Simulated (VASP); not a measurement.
# ScPtC2N2 in VASP: a series of runs

Runs on ScPtC2N2. Level: PBE. Tasks: single point.

All numbers are computed with VASP 6.6.1; they aren't measurements. Logs are shortened: lines on timing, memory, paths and dates and some standing lists are left out, and cuts for length are marked.

**1. The cell of the first run**

The typed cell holds 6 atoms: a = 3.173 Å, b = 3.204 Å, c = 9.264 Å, α = 99.35°, β = 80.76°, γ = 118.17°.

**2. Single point, PBE**

Input file INCAR:

```
ALGO = Normal ; EDIFF = 1E-6
ENCUT = 520 ; GGA = PE
ISIF = 2 ; ISMEAR = 0
LASPH = True ; LCHARG = True
LELF = True ; LREAL = False
LVHAR = True ; LWAVE = False
NBANDS = 28 ; NELM = 100
PREC = Accurate ; SIGMA = 0.1
```

Input file KPOINTS:

```
k-points
0
Gamma
  6 6 2
```

Input file POSCAR:

```
ScPtC2N2
1.0
    3.1594023585     -0.1275628050      0.2682713666
   -1.3972295628      2.8826315299     -0.0691437420
    0.6702507780     -1.1288527292      9.1707877606
Sc Pt C N
1 1 2 2
Direct
    0.0000000000      0.0000000000      0.0000000000
    0.5000000000      0.5000000000      0.5000000000
    0.6147332454      0.3907439468      0.1603832101
    0.3852667546      0.6092560532      0.8396167899
    0.5704372001      0.4334857574      0.2918971351
    0.4295627999      0.5665142426      0.7081028649
```

Potentials or basis: VASP PAW PBE potentials, release 64 (Sc_sv, Pt, C, N).

Started as:

```sh
> cat potpaw_PBE.64/Sc_sv/POTCAR potpaw_PBE.64/Pt/POTCAR potpaw_PBE.64/C/POTCAR potpaw_PBE.64/N/POTCAR > POTCAR
> mpirun -np 1 vasp_std > vasp.out
```

OUTCAR:

```text
EDIFF = 1E-6
   ENCUT = 520
   GGA = PE
   ISIF = 2
   ISMEAR = 0
   LASPH = True
   LREAL = False
   NELM = 100
   PREC = Accurate

 ion  position               nearest neighbor table
   1  0.000  0.000  0.000-   3 2.35   4 2.35   3 2.37   4 2.37   3 2.37   4 2.37
   2  0.500  0.500  0.500-   5 1.89   6 1.89
   3  0.615  0.391  0.160-   5 1.20   1 2.35   1 2.37   1 2.37
   4  0.385  0.609  0.840-   6 1.20   1 2.35   1 2.37   1 2.37
   5  0.570  0.433  0.292-   3 1.20   2 1.89
   6  0.430  0.567  0.708-   4 1.20   2 1.89

  LATTYP: Found a triclinic cell.
 ALAT       =     3.2764780560
 B/A-ratio  =     0.9779259471
 C/A-ratio  =     2.8378106329
 COS(alpha) =     0.0008051421
 COS(beta)  =     0.1763414060
 COS(gamma) =     0.5206462494

  Lattice vectors:

 A1 = (  -1.7621727957,  -2.7550687249,  -0.1991276246)
 A2 = (   1.3972295628,  -2.8826315299,   0.0691437420)
 A3 = (  -2.4891515805,  -1.0012899242,   8.9025163940)

Analysis of symmetry for initial positions (statically):
=====================================================================
 Subroutine PRICEL returns:
 Original cell was already a primitive cell.

 Routine SETGRP: Setting up the symmetry group for a
 triclinic supercell.

 Subroutine GETGRP returns: Found  2 space group operations
 (whereof  2 operations were pure point group operations)
 out of a pool of  2 trial point group operations.

The static configuration has the point symmetry S_2 .

Analysis of symmetry for dynamics (positions and initial velocities):
=====================================================================
 Subroutine PRICEL returns:
 Original cell was already a primitive cell.

 Routine SETGRP: Setting up the symmetry group for a
 triclinic supercell.

 Subroutine GETGRP returns: Found  2 space group operations
 (whereof  2 operations were pure point group operations)
 out of a pool of  2 trial point group operations.

The dynamic configuration has the point symmetry S_2 .

 Subroutine INISYM returns: Found  2 space group operations
 (whereof  2 operations are pure point group operations),
 and found     1 'primitive' translations

----------------------------------------------------------------------------------------

                                     Primitive cell

  volume of cell :      81.5515

  direct lattice vectors                    reciprocal lattice vectors
     3.159402358 -0.127562805  0.268271367     0.323206028  0.156555625 -0.004350864
    -1.397229563  2.882631530 -0.069143742     0.010631468  0.353082234  0.042684675
     0.670250778 -1.128852729  9.170787761    -0.009374530 -0.001917607  0.109490986

  length of vectors
     3.173336581  3.204152906  9.264280476     0.359152795  0.355811851  0.109908302

  position of ions in fractional coordinates (direct lattice)
     0.000000000  0.000000000  0.000000000
     0.500000000  0.500000000  0.500000000
     0.614733245  0.390743947  0.160383210
     0.385266755  0.609256053  0.839616790
     0.570437200  0.433485757  0.291897135
     0.429562800  0.566514243  0.708102865

  ion indices of the primitive-cell ions
   primitive index   ion index
                 1           1
                 2           2
                 3           3
                 4           4
                 5           5
                 6           6

----------------------------------------------------------------------------------------

 KPOINTS: k-points

Automatic generation of k-mesh.
 Grid dimensions read from file:
 generate k-points for:    6    6    2

 Generating k-lattice:

  Cartesian coordinates                     Fractional coordinates (reciprocal lattice)
     0.053867671  0.026092604 -0.000725144     0.166666667 -0.000000000 -0.000000000
     0.001771911  0.058847039  0.007114112     0.000000000  0.166666667  0.000000000
    -0.004687265 -0.000958803  0.054745493     0.000000000  0.000000000  0.500000000

  Length of vectors
     0.059858799  0.059301975  0.054954151

  Shift w.r.t. Gamma in fractional coordinates (k-lattice)
     0.000000000  0.000000000  0.000000000

 Subroutine IBZKPT returns following result:
 ===========================================

 Found     40 irreducible k-points:

 Following reciprocal coordinates:
            Coordinates               Weight
  0.000000  0.000000  0.000000      1.000000
  0.166667  0.000000  0.000000      2.000000
  0.333333 -0.000000  0.000000      2.000000
  0.500000 -0.000000 -0.000000      1.000000
  0.000000  0.166667  0.000000      2.000000
  0.166667  0.166667  0.000000      2.000000
[... 16 lines left out ...]
  0.333333 -0.000000  0.500000      2.000000
  0.500000  0.000000  0.500000      1.000000
 [... further k-points ...]
   k-points           NKPTS =     40   k-points in BZ     NKDIM =     40   number of bands    NBANDS=     28
   number of dos      NEDOS =    301   number of ions     NIONS =      6
   total plane-waves  NPLWV =  40320
[... 67 lines left out ...]
 fundamental gap:      0.0302779603
 Fermi energy:         4.7151553523

 k-point     1 :       0.0000    0.0000    0.0000
  band No.  band energies     occupation
      1     -45.0003      2.00000
      2     -23.7898      2.00000
      3     -23.4495      2.00000
      4     -23.4189      2.00000
      5     -14.8719      2.00000
      6     -14.6338      2.00000
[... 20 lines left out ...]
     27      10.0228      0.00000
     28      10.3095      0.00000

 k-point     2 :       0.1667    0.0000    0.0000
  band No.  band energies     occupation
      1     -44.9875      2.00000
      2     -23.7686      2.00000
      3     -23.5412      2.00000
      4     -23.4525      2.00000
      5     -14.7670      2.00000
      6     -14.5506      2.00000
[... 20 lines left out ...]
     27      10.1864      0.00000
     28      10.7102      0.00000

 k-point     3 :       0.3333   -0.0000    0.0000
  band No.  band energies     occupation
      1     -44.9617      2.00000
      2     -23.7457      2.00000
      3     -23.7226      2.00000
      4     -23.4957      2.00000
      5     -14.5484      2.00000
      6     -14.3758      2.00000
[... 20 lines left out ...]
     27       9.7915      0.00000
     28      10.2741      0.00000

 k-point     4 :       0.5000   -0.0000   -0.0000
  band No.  band energies     occupation
      1     -44.9488      2.00000
      2     -23.8420      2.00000
      3     -23.7034      2.00000
      4     -23.5165      2.00000
      5     -14.4341      2.00000
      6     -14.2840      2.00000
[... 20 lines left out ...]
     27       9.2093      0.00000
     28      10.3790      0.00000

 k-point     5 :       0.0000    0.1667    0.0000
  band No.  band energies     occupation
      1     -44.9883      2.00000
      2     -23.7695      2.00000
      3     -23.5459      2.00000
      4     -23.4425      2.00000
      5     -14.7709      2.00000
      6     -14.5545      2.00000
[... 20 lines left out ...]
     27      10.1822      0.00000
     28      10.6952      0.00000

 k-point     6 :       0.1667    0.1667    0.0000
  band No.  band energies     occupation
      1     -44.9701      2.00000
      2     -23.7388      2.00000
      3     -23.6594      2.00000
      4     -23.5062      2.00000
      5     -14.6194      2.00000
      6     -14.4264      2.00000
[... 463 lines left out ...]
      5     -14.8156      2.00000
      6     -14.6954      2.00000
[... 20 lines left out ...]
     27      10.1765      0.00000
     28      10.8398      0.00000

 k-point    22 :       0.1667    0.0000    0.5000
  band No.  band energies     occupation
      1     -44.9875      2.00000
      2     -23.7686      2.00000
      3     -23.5412      2.00000
      4     -23.4525      2.00000
      5     -14.7309      2.00000
      6     -14.5899      2.00000
[... 20 lines left out ...]
     27       9.7594      0.00000
     28      10.7201      0.00000

 k-point    23 :       0.3333   -0.0000    0.5000
  band No.  band energies     occupation
      1     -44.9617      2.00000
      2     -23.7457      2.00000
      3     -23.7226      2.00000
      4     -23.4957      2.00000
      5     -14.5521      2.00000
      6     -14.3717      2.00000
[... 20 lines left out ...]
     27       9.2813      0.00000
     28      10.5469      0.00000

 k-point    24 :       0.5000    0.0000    0.5000
  band No.  band energies     occupation
      1     -44.9488      2.00000
      2     -23.8420      2.00000
      3     -23.7034      2.00000
      4     -23.5165      2.00000
      5     -14.4578      2.00000
      6     -14.2581      2.00000
[... 20 lines left out ...]
     27       9.0158      0.00000
     28      10.2518      0.00000

 [... further k-points ...]

------------------------ aborting loop because EDIFF is reached ----------------------------------------

  FORCE on cell =-STRESS in cart. coord.  units (eV):
  Direction    XX          YY          ZZ          XY          YZ          ZX
  --------------------------------------------------------------------------------------
  -------------------------------------------------------------------------------------
  Total       -0.0838065     -0.1709090      0.6167043     -0.0232605     -0.0155290      0.0166863
  in kB       -1.6464797     -3.3577111     12.1158928     -0.4569811     -0.3050848      0.3278225
  external PRESSURE =       2.3705673 kB  Pullay stress =       0.0000000 kB

 VOLUME and BASIS-vectors are now :
 -----------------------------------------------------------------------------
  energy-cutoff  :      520.00
  volume of cell :       81.55
      direct lattice vectors                 reciprocal lattice vectors
     3.159402358 -0.127562805  0.268271367     0.323206028  0.156555625 -0.004350864
    -1.397229563  2.882631530 -0.069143742     0.010631468  0.353082234  0.042684675
     0.670250778 -1.128852729  9.170787761    -0.009374530 -0.001917607  0.109490986

 POSITION                                       TOTAL-FORCE (eV/Angst)
 -----------------------------------------------------------------------------------
      0.00000      0.00000      0.00000         0.000000      0.000000      0.000000
      1.21621      0.81311      4.68496         0.000000      0.000000      0.000000
      1.50373      0.86690      1.60874         0.024068      0.000824     -0.208732
      0.92870      0.75931      7.76118        -0.024068     -0.000824      0.208732
      1.39221      0.84730      2.79999        -0.026291     -0.002468      0.230994
      1.04022      0.77891      6.56993         0.026291      0.002468     -0.230994
 -----------------------------------------------------------------------------------
    total drift:                               -0.000000     -0.000000      0.000000

  FREE ENERGIE OF THE ION-ELECTRON SYSTEM (eV)
  ---------------------------------------------------
  free  energy   TOTEN  =       -46.7632676608 eV

  energy  without entropy=      -46.7439742022  energy(sigma->0) =      -46.75362093
```

Run time: 4.6 min. Hardware: 1 thread of Intel Xeon 8259CL, shared host; peak memory 0.23 GiB.

What came out:

| Property | Result |
| --- | --- |
| Free energy | -46.7633 eV |
| Pressure | 0.2 GPa |
| Largest force | 0.232 eV/Å |
| Band gap on the k mesh | zero (an odd number of electrons rules out a gap without spin polarisation) |

Forces on the atoms (eV/Å):
```
Sc   0.000  0.000  0.000
Pt   0.000  0.000  0.000
C    0.024  0.001 -0.209
C   -0.024 -0.001  0.209
N   -0.026 -0.002  0.231
N    0.026  0.002 -0.231
```

Caveat: the k points lie up to 0.38 Å⁻¹ apart, too coarse for converged energies and pressures of a metal; spin-orbit coupling is left out, which moves the levels of the heavy elements; an odd number of electrons without spin polarisation forces a metal; a magnetic or distorted state may lie lower.

**3. Single point, PBE, collinear spin**

Input file INCAR:

```
  ALGO = Normal
  EDIFF = 1E-7
  ENCUT = 520
  GGA = PE
  ISIF = 2
  ISMEAR = 0
  ISPIN = 2
  LASPH = True
  LCHARG = True
  LELF = True
  LMAXMIX = 4
  LORBIT = 11
  LREAL = False
  LVHAR = True
  LWAVE = False
  MAGMOM = 0 1 0 0 0 0
  NBANDS = 32
  NELM = 150
  PREC = Accurate
  SIGMA = 0.1
```

KPOINTS is that of step 2.

Input file POSCAR:

```
ScPtC2N2
1.0
    2.7357820343     -1.6382390280      0.0000000000
    2.7357820343      1.6382390280      0.0000000000
   -1.7447505703      0.0000000000      9.0985019749
Sc Pt C N
1 1 2 2
Direct
    0.0000000000      0.0000000000      0.0000000000
    0.5000000000      0.5000000000      0.5000000000
    0.6119946493      0.6119946493      0.8396167899
    0.3880053507      0.3880053507      0.1603832101
    0.5684757213      0.5684757213      0.7081028649
    0.4315242787      0.4315242787      0.2918971351
```

Potentials or basis: VASP PAW PBE potentials, release 64 (Sc_sv, Pt, C, N).

Started as:

```sh
> cat potpaw_PBE.64/Sc_sv/POTCAR potpaw_PBE.64/Pt/POTCAR potpaw_PBE.64/C/POTCAR potpaw_PBE.64/N/POTCAR > POTCAR
> mpirun -np 1 vasp_std > vasp.out
```

It took 7.7 min on 1 thread of Intel Xeon 8259CL, shared host; peak memory 0.27 GiB.

It converged, with:

| Item | Value |
| --- | --- |
| Free energy | -46.7635 eV |
| Pressure | 0.3 GPa |
| Largest force | 0.232 eV/Å |
| Net moment | 0.00 μB per cell |
| Valence electrons inside the program's atomic spheres | Sc 9.51; Pt 9.29; C 2.60; N 3.86 |

Forces in eV/Å, atoms in the order of the input:
```
Sc   0.000  0.000  0.000
Pt   0.000  0.000  0.000
C    0.006  0.000  0.209
C   -0.006  0.000 -0.209
N   -0.006  0.000 -0.232
N    0.006  0.000  0.232
```

Stress tensor (GPa, compression positive):
```
-0.16  0.00 -0.12
 0.00 -0.29  0.00
-0.12  0.00  1.25
```

Levels at points of the mesh, in eV from the Fermi level:
Spin up:
```csv
k point,band 16,band 17,band 18,band 19,band 20,band 21,band 22,band 23
"(0.00, 0.00, 0.00)",-2.71,-2.40,-2.17,-2.09,0.42,0.78,1.03,2.21
"(0.50, 0.00, 0.00)",-3.28,-2.06,-1.66,-0.98,0.40,0.64,0.74,2.03
"(0.50, 0.50, 0.00)",-3.81,-2.46,-0.91,-0.54,0.02,0.52,1.28,1.59
"(0.00, 0.00, 0.50)",-2.71,-2.40,-1.78,-1.74,0.22,0.46,0.51,2.12
"(0.50, 0.00, 0.50)",-3.78,-2.33,-0.98,-0.58,-0.02,0.40,1.43,1.57
"(0.50, 0.50, 0.50)",-3.31,-2.17,-1.64,-0.91,0.50,0.51,0.75,2.03
```
Spin down:
```csv
k point,band 15,band 16,band 17,band 18,band 19,band 20,band 21,band 22,band 23,band 24
"(0.00, 0.00, 0.00)",-4.30,-2.71,-2.40,-2.17,-2.09,0.42,0.78,1.03,2.20,2.36
"(0.50, 0.00, 0.00)",-3.97,-3.28,-2.06,-1.66,-0.98,0.40,0.64,0.74,2.02,3.05
"(0.50, 0.50, 0.00)",-3.82,-3.81,-2.46,-0.91,-0.54,0.02,0.52,1.28,1.59,2.50
"(0.00, 0.00, 0.50)",-4.52,-2.71,-2.40,-1.78,-1.74,0.22,0.46,0.51,2.12,2.31
"(0.50, 0.00, 0.50)",-3.97,-3.78,-2.33,-0.98,-0.58,-0.02,0.40,1.43,1.57,2.76
"(0.50, 0.50, 0.50)",-3.82,-3.31,-2.17,-1.64,-0.91,0.50,0.51,0.75,2.03,3.15
```

Caveat: the k points lie up to 0.37 Å⁻¹ apart; spin-orbit coupling is left out, which moves the levels of the heavy elements.

**4. Single point, PBE**

This run uses another cell than the first one, of 13.55 Å³/atom.

Input file INCAR:

```
SYSTEM = ScPtC2N2
PREC = Accurate
ENCUT = 520
EDIFF = 1E-6
ISMEAR = 0
SIGMA = 0.1
LREAL = .FALSE.
LASPH = .TRUE.
NELM = 100
ALGO = Normal
ISIF = 2
LWAVE = .FALSE.
LCHARG = .TRUE.
GGA = PE
LELF = .TRUE.
LVHAR = .TRUE.
NBANDS = 28
```

Input file KPOINTS:

```
regular mesh
0
G
  14 14 4
  0 0 0
```

Input file POSCAR:

```
ScPtC2N2
1.0
    2.7800579652     -1.6079431405     -0.0122450782
    2.7800579652      1.6079431405     -0.0122450782
   -1.8137115918      0.0000000000      9.1032181757
Sc Pt C N
1 1 2 2
Direct
    0.0000000000      0.0000000000      0.0000000000
    0.5000000000      0.5000000000      0.5000000000
    0.6130489576      0.6130489576      0.8395948027
    0.3869510424      0.3869510424      0.1604051973
    0.5690834686      0.5690834686      0.7080540506
    0.4309165314      0.4309165314      0.2919459494
```

Started as:

```sh
> cat potpaw_PBE.64/Sc_sv/POTCAR potpaw_PBE.64/Pt/POTCAR potpaw_PBE.64/C/POTCAR potpaw_PBE.64/N/POTCAR > POTCAR
> mpirun -np 1 vasp_std > vasp.out
```

Wall time 24 min (1 thread of Intel Xeon 8259CL, shared host); peak memory 0.57 GiB.

It converged, with:

```yaml
Free_energy: -46.7886 eV
Pressure: 0.4 GPa
Largest_force: 0.237 eV/Å
Band_gap_on_the_k_mesh: zero (an odd number of electrons rules out a gap without spin polarisation)
```

Forces on the atoms (eV/Å):
```
Sc   0.000  0.000  0.000
Pt   0.000  0.000  0.000
C    0.000  0.000  0.212
C    0.000  0.000 -0.212
N    0.003  0.000 -0.237
N   -0.003  0.000  0.237
```

Stress tensor (GPa, compression positive):
```
0.06 0.00 0.00
0.00 0.03 0.00
0.00 0.00 1.25
```

Levels at points of the mesh, in eV from the Fermi level:
| k point | band 16 | band 17 | band 18 | band 19 | band 20 | band 21 | band 22 | band 23 |
| --- | --- | --- | --- | --- | --- | --- | --- | --- |
| (0.00, 0.00, 0.00) | -2.58 | -2.56 | -2.14 | -2.14 | 0.41 | 0.90 | 0.91 | 2.28 |
| (0.50, 0.00, 0.00) | -3.31 | -2.12 | -1.67 | -0.95 | 0.42 | 0.64 | 0.67 | 2.01 |
| (0.50, 0.50, 0.00) | -3.82 | -2.40 | -0.95 | -0.58 | -0.03 | 0.44 | 1.37 | 1.57 |
| (0.00, 0.00, 0.50) | -2.58 | -2.56 | -1.77 | -1.77 | 0.35 | 0.36 | 0.46 | 2.22 |
| (0.50, 0.00, 0.50) | -3.82 | -2.39 | -0.95 | -0.58 | -0.03 | 0.43 | 1.38 | 1.56 |
| (0.50, 0.50, 0.50) | -3.31 | -2.12 | -1.67 | -0.95 | 0.43 | 0.63 | 0.67 | 2.01 |

Caveat: spin-orbit coupling is left out, which moves the levels of the heavy elements; an odd number of electrons without spin polarisation forces a metal; a magnetic or distorted state may lie lower.

**5. Summary**

| spin | cell | k mesh | gap on the mesh (eV) | pressure (GPa) | largest force (eV/Å) |
| --- | --- | --- | --- | --- | --- |
| off | a = 3.173, b = 3.204, c = 9.264 Å, angles 99.4, 80.8, 118.2°, 6 atoms, atomic positions A | 6 × 6 × 2 | none | 0.2 | 0.23 |
| collinear | a = 3.189, b = 3.189, c = 9.264 Å, angles 99.3, 99.3, 61.8°, 6 atoms, atomic positions B | 6 × 6 × 2 | none | 0.3 | 0.23 |
| off | a = 3.212, b = 3.212, c = 9.282 Å, angles 100.0, 100.0, 60.1°, 6 atoms, atomic positions C | 14 × 14 × 4 | none | 0.4 | 0.24 |

Alike in all rows: task single point; level PBE; potentials or basis VASP PAW PBE potentials, release 64 (Sc_sv, Pt, C, N); cutoff (eV) 520; smearing gaussian 0.1 eV.

Caveats: some runs use coarse meshes; spin-orbit coupling is left out, which moves the levels of the heavy elements; an odd number of electrons without spin polarisation forces a metal (at least some runs); a magnetic or distorted state may lie lower (at least some runs).

Total energies depend on the potentials used, so only differences within one code and one set of settings carry meaning.

The gap in the log of VASP goes by the Fermi energy; the results here count the filled bands.